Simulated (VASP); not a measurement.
# Cr (Fm-3m) in VASP: a series of runs, part 2 of 2

VASP 6.6.1. The steps go on from the part before.

## 3. Single point, PBE (volume scaled by 0.91)

Contents of INCAR:

```
SYSTEM = Cr
ALGO     = Fast           ! electronic algorithm
EDIFF    = 1E-6           ! SCF threshold, eV
ENCUT    = 520            ! plane-wave cutoff, eV
GGA      = PE             ! functional
ISIF     = 2              ! what is computed and relaxed
ISMEAR   = 0              ! smearing method
LASPH    = .TRUE.         ! aspherical terms in the spheres
LCHARG   = .FALSE.        ! write CHGCAR
LREAL    = .FALSE.        ! projectors in reciprocal space
LWAVE    = .FALSE.        ! write WAVECAR
NBANDS   = 12             ! bands
NELM     = 100            ! most SCF steps
PREC     = Accurate       ! precision mode
SIGMA    = 0.1            ! smearing width, eV
```

Contents of KPOINTS:

```
k-points
0
G
  20 20 20
  0 0 0
```

Contents of POSCAR:

```
Cr
1.0
    0.0000000000      1.7547994750      1.7547994750
    1.7547994750      0.0000000000      1.7547994750
    1.7547994750      1.7547994750      0.0000000000
Cr
1
Direct
    0.0000000000      0.0000000000      0.0000000000
```

Potentials or basis: VASP PAW PBE potentials, release 64 (Cr_pv).

On the command line:

```
> cat potpaw_PBE.64/Cr_pv/POTCAR > POTCAR
> mpirun -np 1 vasp_std > vasp.out
```

OUTCAR:

```text
SYSTEM = Cr
   EDIFF = 1E-6
   ENCUT = 520
   GGA = PE
   ISIF = 2
   ISMEAR = 0
   LASPH = .TRUE.
   LREAL = .FALSE.
   NELM = 100
   PREC = Accurate

 ion  position               nearest neighbor table
   1  0.000  0.000  0.000-

  LATTYP: Found a face centered cubic cell.
 ALAT       =     3.5095989500

  Lattice vectors:

 A1 = (   0.0000000000,   1.7547994750,   1.7547994750)
 A2 = (   1.7547994750,   0.0000000000,   1.7547994750)
 A3 = (   1.7547994750,   1.7547994750,   0.0000000000)

Analysis of symmetry for initial positions (statically):
=====================================================================
 Subroutine PRICEL returns:
 Original cell was already a primitive cell.

 Routine SETGRP: Setting up the symmetry group for a
 face centered cubic supercell.

 Subroutine GETGRP returns: Found 48 space group operations
 (whereof 48 operations were pure point group operations)
 out of a pool of 48 trial point group operations.

The static configuration has the point symmetry O_h .

Analysis of symmetry for dynamics (positions and initial velocities):
=====================================================================
 Subroutine PRICEL returns:
 Original cell was already a primitive cell.

 Routine SETGRP: Setting up the symmetry group for a
 face centered cubic supercell.

 Subroutine GETGRP returns: Found 48 space group operations
 (whereof 48 operations were pure point group operations)
 out of a pool of 48 trial point group operations.

The dynamic configuration has the point symmetry O_h .

 Subroutine INISYM returns: Found 48 space group operations
 (whereof 48 operations are pure point group operations),
 and found     1 'primitive' translations

----------------------------------------------------------------------------------------

                                     Primitive cell

  volume of cell :      10.8072

  direct lattice vectors                    reciprocal lattice vectors
     0.000000000  1.754799475  1.754799475    -0.284932841  0.284932841  0.284932841
     1.754799475  0.000000000  1.754799475     0.284932841 -0.284932841  0.284932841
     1.754799475  1.754799475  0.000000000     0.284932841  0.284932841 -0.284932841

  length of vectors
     2.481661217  2.481661217  2.481661217     0.493518158  0.493518158  0.493518158

  position of ions in fractional coordinates (direct lattice)
     0.000000000  0.000000000  0.000000000

  ion indices of the primitive-cell ions
   primitive index   ion index
                 1           1

----------------------------------------------------------------------------------------

 KPOINTS: k-points

Automatic generation of k-mesh.
 Grid dimensions read from file:
 generate k-points for:   20   20   20

 Generating k-lattice:

  Cartesian coordinates                     Fractional coordinates (reciprocal lattice)
    -0.014246642  0.014246642  0.014246642     0.050000000  0.000000000  0.000000000
     0.014246642 -0.014246642  0.014246642     0.000000000  0.050000000  0.000000000
     0.014246642  0.014246642 -0.014246642     0.000000000  0.000000000  0.050000000

  Length of vectors
     0.024675908  0.024675908  0.024675908

  Shift w.r.t. Gamma in fractional coordinates (k-lattice)
     0.000000000  0.000000000  0.000000000

 Subroutine IBZKPT returns following result:
 ===========================================

 Found    256 irreducible k-points:

 Following reciprocal coordinates:
            Coordinates               Weight
  0.000000  0.000000  0.000000      1.000000
  0.050000  0.000000  0.000000      8.000000
  0.100000  0.000000  0.000000      8.000000
  0.150000  0.000000  0.000000      8.000000
  0.200000  0.000000  0.000000      8.000000
  0.250000  0.000000  0.000000      8.000000
[... 16 lines left out ...]
 -0.400000  0.050000  0.000000     24.000000
 -0.350000  0.050000  0.000000     24.000000
 [... further k-points ...]
   k-points           NKPTS =    256   k-points in BZ     NKDIM =    256   number of bands    NBANDS=     12
   number of dos      NEDOS =    301   number of ions     NIONS =      1
   total plane-waves  NPLWV =   5832
   dimension x,y,z NGX =    18 NGY =   18 NGZ =   18
   dimension x,y,z NGXF=    36 NGYF=   36 NGZF=   36
   ions per type =               1
   NGX,Y,Z   is equivalent  to a cutoff of  12.06, 12.06, 12.06 a.u.
   NGXF,Y,Z  is equivalent  to a cutoff of  24.12, 24.12, 24.12 a.u.
 SYSTEM =  Cr
   PREC   = accura    normal or accurate (medium, high low for compatibility)
   ISTART =      0    job   : 0-new  1-cont  2-samecut
   ICHARG =      2    charge: 1-file 2-atom 10-const
   ISPIN  =      1    spin polarized calculation?
   LNONCOLLINEAR =      F non collinear calculations
   LSORBIT =      F    spin-orbit coupling
   LASPH  =      T    aspherical Exc in radial PAW
   ENCUT  =  520.0 eV  38.22 Ry    6.18 a.u.   4.61  4.61  4.61*2*pi/ulx,y,z
   NELM   =    100;   NELMIN=  2; NELMDL= -5     # of ELM steps
   EDIFF  = 0.1E-05   stopping-criterion for ELM
   LREAL  =      F    real-space projection
   EDIFFG = 0.1E-04   stopping-criterion for IOM
   NSW    =      0    number of steps for IOM
   IBRION =     -1    ionic relax: 0-MD 1-quasi-New 2-CG
   NFREE  =      0    steps in history (QN), initial steepest desc. (CG)
   ISIF   =      2    stress and relaxation
   ISYM   =      2    0-nonsym 1-usesym 2-fastsym
   POTIM  = 0.5000    time-step for ionic-motion
   TEBEG  =    0.0;   TEEND  =   0.0 temperature during run
   PSTRESS=    0.0 pullay stress
   NELECT =      12.0000    total number of electrons
   NUPDOWN=      -1.0000    fix difference up-down
   EMIN   =  10.00;   EMAX   =-10.00  energy-range for DOS
   EFERMI =   0.00;   METHOD = LEGACY
   ISMEAR =     0;   SIGMA  =   0.10  broadening in eV -4-tet -1-fermi 0-gaus
   EFERMI_NEDOS =   21; number of points for ismear=-14 and -15
   IALGO  =     68    algorithm
   IMIX   =      4    mixing-type and parameters
     AMIX     =   0.40;   BMIX     =  1.00
     AMIX_MAG =   1.60;   BMIX_MAG =  1.00
  volume/ion in A,a.u.               =      10.81        72.93
  Fermi-wavevector in a.u.,A,eV,Ry     =   1.695240  3.203538 39.100930  2.873837
  Thomas-Fermi vector in A             =   2.776319
   LORBIT       =      0    0 simple, 1 ext, 2 COOP (PROOUT), +10 PAW based schemes
   GGA     = PE    functional components
   LHFCALC =     F    Hartree Fock is set to
   AEXX    =    0.0000 exact exchange contribution
   IVDW    =     0    specifies the selected vdW correction
   LEPSILON=     F    determine dielectric tensor
   LRPA    =     F    only Hartree local field effects (RPA)
 non-spin polarized calculation
 RMM-DIIS sequential band-by-band and
 Gauss-broadening in eV      SIGMA  =   0.10
  energy-cutoff  :      520.00
  volume of cell :       10.81
 maximum number of plane-waves:       303
   NGX =  9   NGY =  9   NGZ =  9

 number of electron      11.9999989 magnetization

 Free energy of the ion-electron system (eV)
  ---------------------------------------------------
  ext. energy  EPLUGINS =         0.00000000
  ---------------------------------------------------
  free energy    TOTEN  =        -9.04620136 eV

  energy without entropy =       -9.03857225  energy(sigma->0) =       -9.04238681

 E-fermi :  11.6688     XC(G=0): -14.0471

 val. band max:       11.6623452247   @ k =  -0.2500   0.1000   0.0000
 cond. band min:      11.6699866318   @ k =   0.5000   0.3000   0.0000
 fundamental gap:      0.0076414071
 Fermi energy:        11.6688069528

 k-point     1 :       0.0000    0.0000    0.0000
  band No.  band energies     occupation
      1     -30.5081      2.00000
      2     -30.5081      2.00000
      3     -30.5081      2.00000
      4       3.8752      2.00000
      5      11.1715      2.00000
      6      11.1715      2.00000
      7      11.1715      2.00000
      8      13.1846      0.00000
      9      13.1846      0.00000
     10      19.3186      0.00000
     11      32.0833      0.00000
     12      38.2938      0.00000

 k-point     2 :       0.0500    0.0000    0.0000
  band No.  band energies     occupation
      1     -30.5374      2.00000
      2     -30.5117      2.00000
      3     -30.5117      2.00000
      4       3.9861      2.00000
      5      11.1151      2.00000
      6      11.2104      2.00000
      7      11.2104      2.00000
      8      13.1615      0.00000
      9      13.1615      0.00000
     10      19.3187      0.00000
     11      32.1548      0.00000
     12      37.3421      0.00000
[... 316 lines left out ...]
 k-point    24 :      -0.3500    0.0500    0.0000
  band No.  band energies     occupation
      1     -31.4586      2.00000
      2     -30.6587      2.00000
      3     -30.6211      2.00000
      4       7.3252      2.00000
      5      11.1006      2.00000
      6      11.2310      2.00000
      7      11.2579      2.00000
      8      13.8860      0.00000
      9      14.4339      0.00000
     10      19.3166      0.00000
     11      24.7627      0.00000
     12      31.7002      0.00000

 [... further k-points ...]
[... 5 lines left out ...]
  --------------------------------------------------------------------------------------
  -------------------------------------------------------------------------------------
  Total        1.8222089      1.8222089      1.8222089     -0.0000000      0.0000000      0.0000000
  in kB      270.1445873    270.1445873    270.1445873     -0.0000000      0.0000000      0.0000000
  external PRESSURE =     270.1445873 kB  Pullay stress =       0.0000000 kB

 VOLUME and BASIS-vectors are now :
 -----------------------------------------------------------------------------
  energy-cutoff  :      520.00
  volume of cell :       10.81
      direct lattice vectors                 reciprocal lattice vectors
     0.000000000  1.754799475  1.754799475    -0.284932841  0.284932841  0.284932841
     1.754799475  0.000000000  1.754799475     0.284932841 -0.284932841  0.284932841
     1.754799475  1.754799475  0.000000000     0.284932841  0.284932841 -0.284932841

 POSITION                                       TOTAL-FORCE (eV/Angst)
 -----------------------------------------------------------------------------------
      0.00000      0.00000      0.00000         0.000000      0.000000      0.000000
 -----------------------------------------------------------------------------------
    total drift:                               -0.000000     -0.000000     -0.000000

  FREE ENERGIE OF THE ION-ELECTRON SYSTEM (eV)
  ---------------------------------------------------
  free  energy   TOTEN  =        -9.0462013615 eV

  energy  without entropy=       -9.0385722536  energy(sigma->0) =       -9.04238681
```

Wall time 40 s (1 thread of Intel Xeon 8259CL, shared host); peak memory 0.15 GiB.

What came out:

```yaml
Free_energy: -9.0462 eV
Pressure: 27.0 GPa
Band_gap_on_the_k_mesh: zero (band 6 reaches 14.53 eV, above the bottom of band 7 at 11.17 eV)
```

Levels at points of the mesh, in eV from the Fermi level:
| k point | band 4 | band 5 | band 6 | band 7 | band 8 | band 9 |
| --- | --- | --- | --- | --- | --- | --- |
| (0.00, 0.00, 0.00) | -7.79 | -0.50 | -0.50 | -0.50 | 1.52 | 1.52 |
| (0.50, 0.00, 0.00) | -4.29 | -0.65 | -0.65 | 1.08 | 2.89 | 2.89 |
| (0.50, 0.50, 0.00) | -4.64 | -3.72 | 2.86 | 3.25 | 3.25 | 4.22 |

Caveat: the run has no spin polarisation. Spin polarisation is off, so any magnetic state and its effect on volume and gap are missing.

## 4. Single point, PBE (volume scaled by 0.94)

Contents of INCAR:

```
  PREC = Accurate
  ENCUT = 520
  EDIFF = 1E-6
  ISMEAR = 0
  SIGMA = 0.1
  LREAL = F
  LASPH = T
  NELM = 60
  ALGO = Normal
  ISIF = 2
  LWAVE = F
  LCHARG = T
  GGA = PE
  LELF = T
  LVHAR = T
  NBANDS = 12
```

Contents of KPOINTS:

```
regular mesh
0
Gamma
  20 20 20
```

Contents of POSCAR:

```
Cr
1.0
    0.0000000000      1.7738748768      1.7738748768
    1.7738748768      0.0000000000      1.7738748768
    1.7738748768      1.7738748768      0.0000000000
Cr
1
Direct
    0.0000000000      0.0000000000      0.0000000000
```

On the command line:

```
> cat potpaw_PBE.64/Cr_pv/POTCAR > POTCAR
> mpirun -np 1 vasp_std > vasp.out
```

It took 38 s on 1 thread of Intel Xeon 8259CL, shared host; peak memory 0.15 GiB.

The run converged. Its results:

```yaml
Free_energy: -9.0940 eV
Pressure: 16.3 GPa
Band_gap_on_the_k_mesh: zero (band 6 reaches 13.93 eV, above the bottom of band 7 at 10.73 eV)
```

Levels at points of the mesh, in eV from the Fermi level:
| k point | band 3 | band 4 | band 5 | band 6 | band 7 | band 8 | band 9 | band 10 |
| --- | --- | --- | --- | --- | --- | --- | --- | --- |
| (0.00, 0.00, 0.00) | -42.24 | -7.70 | -0.47 | -0.47 | -0.47 | 1.45 | 1.45 | 7.61 |
| (0.50, 0.00, 0.00) | -42.37 | -4.15 | -0.61 | -0.61 | 0.98 | 2.76 | 2.76 | 7.60 |
| (0.50, 0.50, 0.00) | -42.60 | -4.45 | -3.56 | 2.73 | 3.11 | 3.11 | 4.04 | 7.60 |

Caveat: the run has no spin polarisation. Spin polarisation is off, so any magnetic state and its effect on volume and gap are missing.

## 5. The runs side by side

| cell | gap on the mesh (eV) | pressure (GPa) |
| --- | --- | --- |
| a = 2.454 Å, angles 60.0°, 1 atom | none | 39.1 |
| a = 2.482 Å, angles 60.0°, 1 atom | none | 27.0 |
| a = 2.509 Å, angles 60.0°, 1 atom | none | 16.3 |

Alike in all rows: task single point; level PBE; potentials or basis VASP PAW PBE potentials, release 64 (Cr_pv); no spin polarisation; k mesh 20 × 20 × 20; cutoff (eV) 520; smearing gaussian 0.1 eV.

Caveats: the run has no spin polarisation.

Absolute energies hang on the potentials; compare differences alone.
